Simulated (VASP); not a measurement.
# Sn3O4 (P2/c) in VASP: single point with PBE

Aim: the single point of Sn3O4 with PBE.

Program: VASP 6.6.1. These are calculated values, not measurements. Logs are shortened: lines on timing, memory, paths and dates and some standing lists are left out, and cuts for length are marked.

### Step 1. The cell of the first run

Symmetry: P2/c, No. 13, monoclinic system. Conventional cell: a = 7.191 Å, b = 5.854 Å, c = 6.104 Å, α = 90.00°, β = 90.12°, γ = 90.00°. Sn (site symmetry 1) has 4 O at 2.09 to 2.11 Å and 1 Sn at 2.89 Å within 2.9 Å. Within 3.1 Å of Sn (site symmetry -1) lie 4 O at 2.24 to 2.27 Å and 2 Sn at 3.05 Å. O (site symmetry 1) has 3 Sn at 2.09 to 2.24 Å and 1 O at 2.64 Å within 2.8 Å. O (site symmetry 1) has 3 Sn at 2.11 to 2.27 Å and 1 O at 2.64 Å within 2.8 Å.

### Step 2. Single point, PBE

INCAR reads:

```
PREC = Accurate
ENCUT = 520
EDIFF = 1E-7
ISMEAR = 0
SIGMA = 0.1
LREAL = False
LASPH = True
NELM = 60
ALGO = Fast
ISIF = 2
LWAVE = False
LCHARG = False
GGA = PE
NBANDS = 79
KPAR = 4
```

KPOINTS reads:

```
regular mesh
0
Gamma
  6 6 6
```

POSCAR reads:

```
Sn3O4
1.0
    7.1913031934      0.0000000000      0.0000000000
    0.0000000000      5.8539110000      0.0000000000
   -0.0125185956      0.0000000000      6.1035832659
Sn O
6 8
Direct
    0.7994960000      0.4993260000      0.2414820000
    0.2005040000      0.4993260000      0.2585180000
    0.2005040000      0.5006740000      0.7585180000
    0.7994960000      0.5006740000      0.7414820000
    0.5000000000      0.0000000000      0.0000000000
    0.5000000000      0.0000000000      0.5000000000
    0.7111480000      0.2812830000      0.9912830000
    0.2888520000      0.2812830000      0.5087170000
    0.2888520000      0.7187170000      0.0087170000
    0.7111480000      0.7187170000      0.4912830000
    0.2711050000      0.2674150000      0.0078640000
    0.7288950000      0.2674150000      0.4921360000
    0.7288950000      0.7325850000      0.9921360000
    0.2711050000      0.7325850000      0.5078640000
```

Potentials or basis: VASP PAW PBE potentials, release 64 (Sn_d, O).

Launch:

```bash
$ cat potpaw_PBE.64/Sn_d/POTCAR potpaw_PBE.64/O/POTCAR > POTCAR
$ mpirun -np 4 vasp_std > vasp.out
```

OUTCAR:

```text
PREC = Accurate
   ENCUT = 520
   EDIFF = 1E-7
   ISMEAR = 0
   LREAL = False
   LASPH = True
   NELM = 60
   ISIF = 2
   GGA = PE

 ion  position               nearest neighbor table
   1  0.799  0.499  0.241-   7 2.09  10 2.09  13 2.11  12 2.11   2 2.89   4 3.05   4 3.05
   2  0.201  0.499  0.259-   8 2.09   9 2.09  14 2.11  11 2.11   1 2.89   3 3.05   3 3.05
   3  0.201  0.501  0.759-   9 2.09   8 2.09  11 2.11  14 2.11   4 2.89   2 3.05   2 3.05
   4  0.799  0.501  0.741-  10 2.09   7 2.09  12 2.11  13 2.11   3 2.89   1 3.05   1 3.05
   5  0.500  0.000  0.000-   7 2.24   9 2.24  11 2.27  13 2.27   6 3.05   6 3.05
   6  0.500  0.000  0.500-   8 2.24  10 2.24  12 2.27  14 2.27   5 3.05   5 3.05
   7  0.711  0.281  0.991-   1 2.09   4 2.09   5 2.24
   8  0.289  0.281  0.509-   2 2.09   3 2.09   6 2.24
   9  0.289  0.719  0.009-   3 2.09   2 2.09   5 2.24
  10  0.711  0.719  0.491-   4 2.09   1 2.09   6 2.24
  11  0.271  0.267  0.008-   3 2.11   2 2.11   5 2.27
  12  0.729  0.267  0.492-   4 2.11   1 2.11   6 2.27
  13  0.729  0.733  0.992-   1 2.11   4 2.11   5 2.27
  14  0.271  0.733  0.508-   2 2.11   3 2.11   6 2.27

  LATTYP: Found a simple monoclinic cell.
 ALAT       =     6.1035961039
 B/A-ratio  =     0.9590921320
 C/A-ratio  =     1.1782075798
 COS(beta)  =    -0.0020510197

  Lattice vectors:

 A1 = (  -0.0125185956,   0.0000000000,   6.1035832659)
 A2 = (   0.0000000000,  -5.8539110000,   0.0000000000)
 A3 = (   7.1913031934,   0.0000000000,   0.0000000000)

Analysis of symmetry for initial positions (statically):
=====================================================================
 Subroutine PRICEL returns:
 Original cell was already a primitive cell.

 Routine SETGRP: Setting up the symmetry group for a
 simple monoclinic supercell.

 Subroutine GETGRP returns: Found  4 space group operations
 (whereof  2 operations were pure point group operations)
 out of a pool of  4 trial point group operations.

The static configuration has the point symmetry S_2 .
 The point group associated with its full space group is C_2h.

Analysis of symmetry for dynamics (positions and initial velocities):
=====================================================================
 Subroutine PRICEL returns:
 Original cell was already a primitive cell.

 Routine SETGRP: Setting up the symmetry group for a
 simple monoclinic supercell.

 Subroutine GETGRP returns: Found  4 space group operations
 (whereof  2 operations were pure point group operations)
 out of a pool of  4 trial point group operations.

[... 143 lines left out ...]
   IMIX   =      4    mixing-type and parameters
     AMIX     =   0.40;   BMIX     =  1.00
     AMIX_MAG =   1.60;   BMIX_MAG =  1.00
  volume/ion in A,a.u.               =      18.35       123.85
  Fermi-wavevector in a.u.,A,eV,Ry     =   1.311153  2.477719 23.390067  1.719121
  Thomas-Fermi vector in A             =   2.441634
   LORBIT       =      0    0 simple, 1 ext, 2 COOP (PROOUT), +10 PAW based schemes
   GGA     = PE    functional components
   LHFCALC =     F    Hartree Fock is set to
   AEXX    =    0.0000 exact exchange contribution
   IVDW    =     0    specifies the selected vdW correction
   LEPSILON=     F    determine dielectric tensor
   LRPA    =     F    only Hartree local field effects (RPA)
 non-spin polarized calculation
 RMM-DIIS sequential band-by-band and
 Gauss-broadening in eV      SIGMA  =   0.10
  energy-cutoff  :      520.00
  volume of cell :      256.94
 maximum number of plane-waves:      6946
 NGX is ok and might be reduce to    54

 number of electron     131.9999991 magnetization

 Free energy of the ion-electron system (eV)
  ---------------------------------------------------
  ext. energy  EPLUGINS =         0.00000000
  ---------------------------------------------------
  free energy    TOTEN  =       -79.16362457 eV

  energy without entropy =      -79.16238087  energy(sigma->0) =      -79.16300272

 E-fermi :   4.5331     XC(G=0):  -9.3100

 val. band max:        4.4164433852   @ k =   0.0000   0.1667   0.0000
 cond. band min:       4.5941993953   @ k =   0.0000   0.0000   0.1667
 fundamental gap:      0.1777560101
 Fermi energy:         4.5331261032

 k-point     1 :       0.0000    0.0000    0.0000
  band No.  band energies     occupation
      1     -17.4465      2.00000
      2     -17.4262      2.00000
      3     -17.3451      2.00000
      4     -17.1977      2.00000
      5     -17.1010      2.00000
      6     -17.0057      2.00000
[... 1933 lines left out ...]
     77      10.5868      0.00000
     78      11.1015      0.00000

 [... further k-points ...]

 [bands above 78 left out]

------------------------ aborting loop because EDIFF is reached ----------------------------------------

  FORCE on cell =-STRESS in cart. coord.  units (eV):
  Direction    XX          YY          ZZ          XY          YZ          ZX
  --------------------------------------------------------------------------------------
  -------------------------------------------------------------------------------------
  Total       -0.0274772     -0.0872699     -0.0958113      0.0000000      0.0000000      0.0919983
  in kB       -0.1713341     -0.5441725     -0.5974323      0.0000000      0.0000000      0.5736563
  external PRESSURE =      -0.4376463 kB  Pullay stress =       0.0000000 kB

 VOLUME and BASIS-vectors are now :
 -----------------------------------------------------------------------------
  energy-cutoff  :      520.00
  volume of cell :      256.94
      direct lattice vectors                 reciprocal lattice vectors
     7.191303193  0.000000000  0.000000000     0.139056854  0.000000000  0.000285209
     0.000000000  5.853911000  0.000000000     0.000000000  0.170825966  0.000000000
    -0.012518596  0.000000000  6.103583266     0.000000000  0.000000000  0.163838184

 POSITION                                       TOTAL-FORCE (eV/Angst)
 -----------------------------------------------------------------------------------
      5.74640      2.92301      1.47391        -0.043240      0.016086      0.039924
      1.43865      2.92301      1.57789         0.043240      0.016086     -0.039924
      1.43239      2.93090      4.62968         0.043240     -0.016086     -0.039924
      5.74014      2.93090      4.52570        -0.043240     -0.016086      0.039924
      3.59565      0.00000      0.00000        -0.000000      0.000000      0.000000
      3.58939      0.00000      3.05179        -0.000000      0.000000      0.000000
      5.10167      1.64661      6.05038         0.025492     -0.047537      0.053647
      2.07085      1.64661      3.10500        -0.025492     -0.047537     -0.053647
      2.07711      4.20731      0.05320        -0.025492      0.047537     -0.053647
      5.10793      4.20731      2.99859         0.025492      0.047537      0.053647
      1.94950      1.56542      0.04800         0.044832     -0.008740     -0.041176
      5.23554      1.56542      3.00379        -0.044832     -0.008740      0.041176
      5.22928      4.28849      6.05558        -0.044832      0.008740      0.041176
      1.94324      4.28849      3.09979         0.044832      0.008740     -0.041176
 -----------------------------------------------------------------------------------
    total drift:                                0.000000      0.000000     -0.000000

  FREE ENERGIE OF THE ION-ELECTRON SYSTEM (eV)
  ---------------------------------------------------
  free  energy   TOTEN  =       -79.1636245731 eV

  energy  without entropy=      -79.1623808661  energy(sigma->0) =      -79.16300272
```

OSZICAR:

```text
N       E                     dE             d eps       ncg     rms          rms(c)
DAV:   1     0.205937334205E+04    0.20594E+04   -0.60762E+04 14294   0.244E+03
DAV:   2     0.388586726135E+03   -0.16708E+04   -0.16082E+04 13072   0.772E+02
DAV:   3    -0.446920761501E+02   -0.43328E+03   -0.41725E+03 13983   0.286E+02
[... 11 lines left out ...]
RMM:  15    -0.791636246009E+02   -0.17569E-05   -0.22447E-05 18504   0.175E-02    0.506E-03
RMM:  16    -0.791636244686E+02    0.13227E-06   -0.74567E-06 18807   0.986E-03    0.213E-03
RMM:  17    -0.791636247016E+02   -0.23297E-06   -0.13161E-06 15749   0.530E-03    0.129E-03
RMM:  18    -0.791636245263E+02    0.17528E-06   -0.47930E-07 13210   0.291E-03    0.162E-04
RMM:  19    -0.791636245731E+02   -0.46837E-07   -0.91690E-08  9064   0.179E-03
   1 F= -.79163625E+02 E0= -.79163003E+02  d E =-.124371E-02
```

stdout:

```text
POSCAR found type information on POSCAR SnO
 POSCAR found :  2 types and      14 ions
 scaLAPACK will be used
 LDA part: xc-table for (Slater+PW92), standard interpolation
 POSCAR, INCAR and KPOINTS ok, starting setup
 FFT: planning ... GRIDC
 FFT: planning ... GRID_SOFT
 FFT: planning ... GRID
 WAVECAR not read
 entering main loop
WARNING in EDDRMM: call to ZHEGV failed, returncode =   8  4     73
WARNING in EDDRMM: call to ZHEGV failed, returncode =   8  4     71
WARNING in EDDRMM: call to ZHEGV failed, returncode =   8  4     71
WARNING in EDDRMM: call to ZHEGV failed, returncode =   6  3     66
WARNING in EDDRMM: call to ZHEGV failed, returncode =   8  4     68
 num prob  num prob  num prob WARNING in EDDRMM: call to ZHEGV failed, returncode =   8  4     69
 num prob WARNING in EDDRMM: call to ZHEGV failed, returncode =   8  4     71
WARNING in EDDRMM: call to ZHEGV failed, returncode =   8  4     68
 num prob  num prob  num prob  num prob  num prob  num prob  num prob  num prob  num prob  num prob  num prob WARNING in EDDRMM: call to ZHEGV failed, returncode =   6  3     71
 num prob  num prob  num prob  num prob  num prob  num prob  num prob  num prob  num prob  num prob  num prob  num prob  num prob WARNING in EDDRMM: call to ZHEGV failed, returncode =   8  4     71
 num prob RMM:  19    -0.791636245731E+02   -0.46837E-07   -0.91690E-08  9064   0.179E-03
```

It took 23 min on 4 MPI ranks of Oxide Virtual Turin-like, shared host; peak memory 1.1 GiB.

Results:

| Item | Value |
| --- | --- |
| Free energy | -79.1636 eV |
| Pressure | 0.0 GPa |
| Largest force | 0.076 eV/Å |
| Band gap on the k mesh | zero (bands 66 and 67 overlap by 0.26 eV) |

Forces on the atoms (eV/Å):
```
Sn  -0.043  0.016  0.040
Sn   0.043  0.016 -0.040
Sn   0.043 -0.016 -0.040
Sn  -0.043 -0.016  0.040
Sn   0.000  0.000  0.000
Sn   0.000  0.000  0.000
O    0.025 -0.048  0.054
O   -0.025 -0.048 -0.054
O   -0.025  0.048 -0.054
O    0.025  0.048  0.054
O    0.045 -0.009 -0.041
O   -0.045 -0.009  0.041
O   -0.045  0.009  0.041
O    0.045  0.009 -0.041
```

Stress tensor (GPa, compression positive):
```
-0.02  0.00  0.06
 0.00 -0.05  0.00
 0.06  0.00 -0.06
```

Caveat: semilocal functionals underestimate gaps, and a narrow one can read as zero; spin-orbit coupling is left out, which moves the levels of the heavy elements.

The gap in the log of VASP goes by the Fermi energy; the results here count the filled bands.